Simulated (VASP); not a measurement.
Runs of VASP 6.6.1 on Ge. The structure is that of space group Fd-3m (No. 227), or close to it. The cells are those of the table. 

| task | cell | gap on the mesh (eV) | pressure (GPa) |
| --- | --- | --- | --- |
| single point | a = 3.992 Å, angles 60.0°, 2 atoms | 0.09 | 3.8 |
| relaxation of cell and atoms | relaxed to 8 GPa from a = 4.001 Å, angles 60.0°, 2 atoms | 0.35 | 8.0 |
| single point | a = 3.960 Å, angles 60.0°, 2 atoms | 0.28 | 5.8 |
| relaxation of cell and atoms | relaxed to 6 GPa from a = 4.001 Å, angles 60.0°, 2 atoms | 0.28 | 6.0 |
| relaxation of cell and atoms | relaxed to 4 GPa from a = 4.001 Å, angles 60.0°, 2 atoms | (b) | 4.0 |
| single point | a = 3.932 Å, angles 60.0°, 2 atoms | 0.35 | (a) |

Alike in all rows: level PBE; potentials or basis VASP PAW PBE potentials, release 64 (Ge_d); no spin polarisation; k mesh 6 × 6 × 6; cutoff (eV) 500; smearing gaussian 0.01 eV.

**Question.** Fill in the values left out.

**Answer.** (a) 7.8; (b) 0.11.

Caveats: the cell stands under pressure (at least some runs); the cell is relaxed towards a set pressure, so the run minimises the enthalpy, not the energy (at least some runs).

A k mesh can miss the band edges, and the runs leave out spin-orbit coupling on Ge.

Wall times with 2 atoms in the input: PBE single point (3 runs), 9.4 to 15 s each; PBE cell relaxation (3 runs), 33 to 41 s each. They ran on one MPI rank of various AMD EPYC and Intel Xeon processors. Launch command: `mpirun -np 1 vasp_std > vasp.out`. Each time covers all that its run computed. The hosts were shared with other jobs.
